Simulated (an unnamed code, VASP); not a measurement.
**Se: VASP beside the unnamed code**

```
Se
1.0
     3.72027    0.00000    0.00000
    -1.86014    3.22185    0.00000
     0.00000    0.00000    3.85056
Se
2
Direct
  0.33333 0.66667 0.25000
  0.66667 0.33333 0.75000
```

Change from the starting cell: volume scaled by 1.03, PAW files.

Alike in both runs: task electric field gradients; functional PBE; k mesh 19 × 19 × 10; occupations fermi-dirac, width 0.03 eV; no spin polarisation.

|  | VASP | unnamed code |
| --- | --- | --- |
| version | VASP 6.6.1 | unnamed code |
| potentials or method | VASP PAW PBE potentials, release 64 (Se) | PAW with the unnamed code's default frozen-core files, scalar-relativistic |
| plane-wave cutoff (eV) | 520 | 420 |
| valence electrons in the cell | 12 | 32 |

```tsv
	VASP	unnamed code	unnamed code less VASP
pressure (GPa)	-1.8	-1.8	-0.01
traceless stress, the component that is largest in VASP (GPa)	-0.67	-0.68	-0.008
size of Vzz on the site where it differs most (V/Å²)	125.4	128.8	+3.38
```

VASP's potentials hold 12 valence electrons a cell and the unnamed code's 32, so a difference there can come from the potentials and not from the codes.

Time and hardware:

|  | VASP | unnamed code |
| --- | --- | --- |
| wall time | not given | 13 s |
| run on | 1 core | 1 thread |
| processor | virtual AMD Turin | Intel Xeon Platinum 8259CL (Skylake/Cascade Lake) |
| launch command | `mpirun -np 1 vasp_std > vasp.out` | `dft run input.yaml --threads 1 --pin off --max-ram 2048MiB --backend cpu --events-out ev --progress --plain --runs-dir out` |

Each time is that of a single run on a host shared with other jobs, which can slow it. A run may also have computed things that aren't shown. The unnamed code was a development build. These times show the scale of the cost.
